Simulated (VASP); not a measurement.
# SnP5 (P4/mmm) in VASP: a series of runs

The runs below take SnP5 through single point, relaxation of cell and atoms, with PBE.

Program: VASP 6.6.1. These are calculated values, not measurements. Logs are shortened: lines on timing, memory, paths and dates and some standing lists are left out, and cuts for length are marked.

## Step 1: The cell of the first run

Symmetry: P4/mmm, No. 123, tetragonal system. Conventional cell: a = 4.114 Å, b = 4.114 Å, c = 7.118 Å, α = 90.00°, β = 90.00°, γ = 90.00°. Sn (site symmetry 4/mmm) has 12 P at 2.91 to 3.75 Å within 3.8 Å. P (site symmetry 4mm) has 6 P at 2.36 to 2.40 Å within 3.1 Å. Within 3.1 Å of P (site symmetry 4/mmm) lie 2 P at 2.36 Å and 4 Sn at 2.91 Å. P (site symmetry mmm) has 8 P at 2.38 to 2.91 Å within 3.1 Å.

The cell was generated, and may not be a known phase.

## Step 2: Single point, PBE

Input file INCAR:

```
PREC = Accurate
ENCUT = 500
EDIFF = 1E-6
ISMEAR = 0
SIGMA = 0.1
LREAL = False
LASPH = True
NELM = 120
ALGO = Normal
ISIF = 2
LWAVE = False
LCHARG = False
GGA = PE
NBANDS = 28
GGA_COMPAT = False
```

Input file KPOINTS:

```
regular mesh
0
Gamma
  4 4 2
```

Input file POSCAR:

```
SnP5
1.0
    4.1137990642      0.0000000000      0.0000000000
    0.0000000000      4.1137990642      0.0000000000
    0.0000000000      0.0000000000      7.1175663504
Sn P
1 5
Direct
    0.0000000000      0.0000000000      0.5000000000
    0.5000000000      0.5000000000      0.8315101819
    0.5000000000      0.5000000000      0.1684898181
    0.5000000000      0.5000000000      0.5000000000
    0.0000000000      0.5000000000      0.0000000000
    0.5000000000      0.0000000000      0.0000000000
```

Potentials or basis: VASP PAW PBE potentials, release 64 (Sn_d, P).

The run is started by

```
$ cat potpaw_PBE.64/Sn_d/POTCAR potpaw_PBE.64/P/POTCAR > POTCAR
$ mpirun -np 1 vasp_std > vasp.out
```

OUTCAR:

```text
PREC = Accurate
   ENCUT = 500
   EDIFF = 1E-6
   ISMEAR = 0
   LREAL = False
   LASPH = True
   NELM = 120
   ISIF = 2
   GGA = PE

 ion  position               nearest neighbor table
   1  0.000  0.000  0.500-   4 2.91   4 2.91   4 2.91   4 2.91
   2  0.500  0.500  0.832-   4 2.36   5 2.38   6 2.38   6 2.38   5 2.38   3 2.40
   3  0.500  0.500  0.168-   4 2.36   5 2.38   6 2.38   6 2.38   5 2.38   2 2.40
   4  0.500  0.500  0.500-   2 2.36   3 2.36   1 2.91   1 2.91   1 2.91   1 2.91
   5  0.000  0.500  0.000-   2 2.38   3 2.38   2 2.38   3 2.38   6 2.91   6 2.91   6 2.91   6 2.91

   6  0.500  0.000  0.000-   2 2.38   3 2.38   2 2.38   3 2.38   5 2.91   5 2.91   5 2.91   5 2.91

  LATTYP: Found a simple tetragonal cell.
 ALAT       =     4.1137990642
 C/A-ratio  =     1.7301686931

  Lattice vectors:

 A1 = (   4.1137990642,   0.0000000000,   0.0000000000)
 A2 = (   0.0000000000,   4.1137990642,   0.0000000000)
 A3 = (   0.0000000000,   0.0000000000,   7.1175663504)

Analysis of symmetry for initial positions (statically):
=====================================================================
 Subroutine PRICEL returns:
 Original cell was already a primitive cell.

 Routine SETGRP: Setting up the symmetry group for a
 simple tetragonal supercell.

 Subroutine GETGRP returns: Found 16 space group operations
 (whereof 16 operations were pure point group operations)
 out of a pool of 16 trial point group operations.

The static configuration has the point symmetry D_4h.

Analysis of symmetry for dynamics (positions and initial velocities):
=====================================================================
 Subroutine PRICEL returns:
 Original cell was already a primitive cell.

 Routine SETGRP: Setting up the symmetry group for a
 simple tetragonal supercell.

 Subroutine GETGRP returns: Found 16 space group operations
 (whereof 16 operations were pure point group operations)
 out of a pool of 16 trial point group operations.

The dynamic configuration has the point symmetry D_4h.

 Subroutine INISYM returns: Found 16 space group operations
 (whereof 16 operations are pure point group operations),
 and found     1 'primitive' translations

----------------------------------------------------------------------------------------

                                     Primitive cell

  volume of cell :     120.4530
[... 84 lines left out ...]
   EDIFF  = 0.1E-05   stopping-criterion for ELM
   LREAL  =      F    real-space projection
   EDIFFG = 0.1E-04   stopping-criterion for IOM
   NSW    =      0    number of steps for IOM
   IBRION =     -1    ionic relax: 0-MD 1-quasi-New 2-CG
   NFREE  =      0    steps in history (QN), initial steepest desc. (CG)
   ISIF   =      2    stress and relaxation
   ISYM   =      2    0-nonsym 1-usesym 2-fastsym
   POTIM  = 0.5000    time-step for ionic-motion
   TEBEG  =    0.0;   TEEND  =   0.0 temperature during run
   PSTRESS=    0.0 pullay stress
   NELECT =      39.0000    total number of electrons
   NUPDOWN=      -1.0000    fix difference up-down
   EMIN   =  10.00;   EMAX   =-10.00  energy-range for DOS
   EFERMI =   0.00;   METHOD = LEGACY
   ISMEAR =     0;   SIGMA  =   0.10  broadening in eV -4-tet -1-fermi 0-gaus
   EFERMI_NEDOS =   21; number of points for ismear=-14 and -15
   IALGO  =     38    algorithm
   IMIX   =      4    mixing-type and parameters
     AMIX     =   0.40;   BMIX     =  1.00
     AMIX_MAG =   1.60;   BMIX_MAG =  1.00
  volume/ion in A,a.u.               =      20.08       135.48
  Fermi-wavevector in a.u.,A,eV,Ry     =   1.124149  2.124333 17.193826  1.263711
  Thomas-Fermi vector in A             =   2.260819
   LORBIT       =      0    0 simple, 1 ext, 2 COOP (PROOUT), +10 PAW based schemes
   GGA     = PE    functional components
   LHFCALC =     F    Hartree Fock is set to
   AEXX    =    0.0000 exact exchange contribution
   IVDW    =     0    specifies the selected vdW correction
   LEPSILON=     F    determine dielectric tensor
   LRPA    =     F    only Hartree local field effects (RPA)
 non-spin polarized calculation
 Gauss-broadening in eV      SIGMA  =   0.10
  energy-cutoff  :      500.00
  volume of cell :      120.45
 maximum number of plane-waves:      3106
   NGX = 15   NGY = 15   NGZ = 25

 number of electron      38.9999990 magnetization

 Free energy of the ion-electron system (eV)
  ---------------------------------------------------
  ext. energy  EPLUGINS =         0.00000000
  ---------------------------------------------------
  free energy    TOTEN  =       -28.15835058 eV

  energy without entropy =      -28.14022854  energy(sigma->0) =      -28.14928956

 E-fermi :   6.8055     XC(G=0): -10.0203

 val. band max:        6.7450636487   @ k =   0.2500   0.0000   0.5000
 cond. band min:       6.8522952071   @ k =   0.2500   0.2500   0.5000
 fundamental gap:      0.1072315583
 Fermi energy:         6.8054832927

 k-point     1 :       0.0000    0.0000    0.0000
  band No.  band energies     occupation
      1     -14.8203      2.00000
      2     -14.7841      2.00000
      3     -14.7841      2.00000
      4     -14.7379      2.00000
      5     -14.7282      2.00000
      6      -9.1466      2.00000
[... 361 lines left out ...]
     27      11.2713      0.00000
     28      11.7722      0.00000

------------------------ aborting loop because EDIFF is reached ----------------------------------------

  FORCE on cell =-STRESS in cart. coord.  units (eV):
  Direction    XX          YY          ZZ          XY          YZ          ZX
  --------------------------------------------------------------------------------------
  -------------------------------------------------------------------------------------
  Total       -0.1182942     -0.1182942      0.0811636      0.0000000      0.0000000      0.0000000
  in kB       -1.5734624     -1.5734624      1.0795778      0.0000000      0.0000000      0.0000000
  external PRESSURE =      -0.6891157 kB  Pullay stress =       0.0000000 kB

 VOLUME and BASIS-vectors are now :
 -----------------------------------------------------------------------------
  energy-cutoff  :      500.00
  volume of cell :      120.45
      direct lattice vectors                 reciprocal lattice vectors
     4.113799064  0.000000000  0.000000000     0.243084308  0.000000000  0.000000000
     0.000000000  4.113799064  0.000000000     0.000000000  0.243084308  0.000000000
     0.000000000  0.000000000  7.117566350     0.000000000  0.000000000  0.140497461

 POSITION                                       TOTAL-FORCE (eV/Angst)
 -----------------------------------------------------------------------------------
      0.00000      0.00000      3.55878         0.000000      0.000000      0.000000
      2.05690      2.05690      5.91833         0.000000      0.000000      0.009402
      2.05690      2.05690      1.19924         0.000000     -0.000000     -0.009402
      2.05690      2.05690      3.55878         0.000000      0.000000      0.000000
      0.00000      2.05690      0.00000         0.000000      0.000000      0.000000
      2.05690      0.00000      0.00000         0.000000      0.000000      0.000000
 -----------------------------------------------------------------------------------
    total drift:                                0.000000      0.000000      0.000000

  FREE ENERGIE OF THE ION-ELECTRON SYSTEM (eV)
  ---------------------------------------------------
  free  energy   TOTEN  =       -28.1583505775 eV

  energy  without entropy=      -28.1402285450  energy(sigma->0) =      -28.14928956
```

Wall time 18 s (1 thread of Intel Xeon 6975P-C (Granite Rapids), shared host); peak memory 0.21 GiB.

What came out:

```
Free energy            : -28.1584 eV
Pressure               : -0.1 GPa
Largest force          : 0.009 eV/Å
Band gap on the k mesh : zero (an odd number of electrons rules out a gap without spin polarisation)
```

Forces on the atoms (eV/Å):
```
Sn   0.000  0.000  0.000
P    0.000  0.000  0.009
P    0.000  0.000 -0.009
P    0.000  0.000  0.000
P    0.000  0.000  0.000
P    0.000  0.000  0.000
```

Caveat: the k points lie up to 0.44 Å⁻¹ apart, too coarse for converged energies and pressures of a metal; spin-orbit coupling is left out, which moves the levels of the heavy elements; an odd number of electrons without spin polarisation forces a metal; a magnetic or distorted state may lie lower.

## Step 3: Single point, PBE

This run uses another cell than the first one, of 20.88 Å³/atom.

INCAR is that of step 2.

KPOINTS is that of step 2.

Input file POSCAR:

```
SnP5
1.0
    3.8578527100      0.0000000000      0.0000000000
    0.0000000000      3.8578527100      0.0000000000
    0.0000000000      0.0000000000      8.4186831700
Sn P
1 5
Direct
    0.0000000000      0.0000000000      0.5000000000
    0.5000000000      0.5000000000      0.8733859900
    0.5000000000      0.5000000000      0.1266140100
    0.5000000000      0.5000000000      0.5000000000
    0.0000000000      0.5000000000      0.0000000000
    0.5000000000      0.0000000000      0.0000000000
```

Potentials or basis: VASP PAW PBE potentials, release 64 (Sn_d, P).

The run is started by

```
$ cat potpaw_PBE.64/Sn_d/POTCAR potpaw_PBE.64/P/POTCAR > POTCAR
$ mpirun -np 1 vasp_std > vasp.out
```

Run time: 22 s. Hardware: 1 thread of Intel Xeon 6975P-C (Granite Rapids), shared host; peak memory 0.21 GiB.

Results (log left out):

```yaml
Free_energy: -26.2446 eV
Pressure: 12.3 GPa
Largest_force: 3.826 eV/Å
Band_gap_on_the_k_mesh: zero (an odd number of electrons rules out a gap without spin polarisation)
```

Forces in eV/Å, atoms in the order of the input:
```
Sn   0.000  0.000  0.000
P    0.000  0.000 -3.826
P    0.000  0.000  3.826
P    0.000  0.000  0.000
P    0.000  0.000  0.000
P    0.000  0.000  0.000
```

Stress tensor (GPa, compression positive):
```
13.46  0.00  0.00
 0.00 13.46  0.00
 0.00  0.00 10.07
```

Levels at points of the mesh, in eV from the Fermi level:
| k point | band 15 | band 16 | band 17 | band 18 | band 19 | band 20 | band 21 | band 22 | band 23 | band 24 |
| --- | --- | --- | --- | --- | --- | --- | --- | --- | --- | --- |
| (0.00, 0.00, 0.00) | -3.29 | -2.34 | -2.34 | -1.47 | -1.47 | -1.06 | 0.68 | 1.40 | 1.40 | 3.33 |
| (0.50, 0.00, 0.00) | -2.43 | -2.11 | -1.09 | -0.99 | -0.58 | 0.03 | 0.68 | 1.91 | 1.93 | 2.02 |
| (0.50, 0.50, 0.00) | -4.99 | -4.99 | -3.69 | -1.33 | 0.72 | 1.35 | 2.71 | 2.71 | 3.74 | 4.23 |
| (0.00, 0.00, 0.50) | -2.43 | -2.43 | -1.42 | -1.33 | -1.33 | -1.06 | -0.01 | 1.40 | 1.40 | 2.86 |
| (0.50, 0.00, 0.50) | -2.43 | -1.21 | -1.00 | -0.67 | -0.40 | -0.17 | -0.11 | 1.91 | 1.96 | 2.17 |
| (0.50, 0.50, 0.50) | -4.75 | -4.75 | -4.44 | 0.24 | 1.24 | 1.35 | 1.98 | 1.98 | 2.50 | 2.62 |

Caveat: the k points lie up to 0.41 Å⁻¹ apart, too coarse for converged energies and pressures of a metal; spin-orbit coupling is left out, which moves the levels of the heavy elements; this functional lacks dispersion, which binds layers or chains, so the pressure and a relaxed spacing across them are unreliable; an odd number of electrons without spin polarisation forces a metal; a magnetic or distorted state may lie lower.

(Continued in part 2 of 2.)

The gap in the log of VASP goes by the Fermi energy; the results here count the filled bands.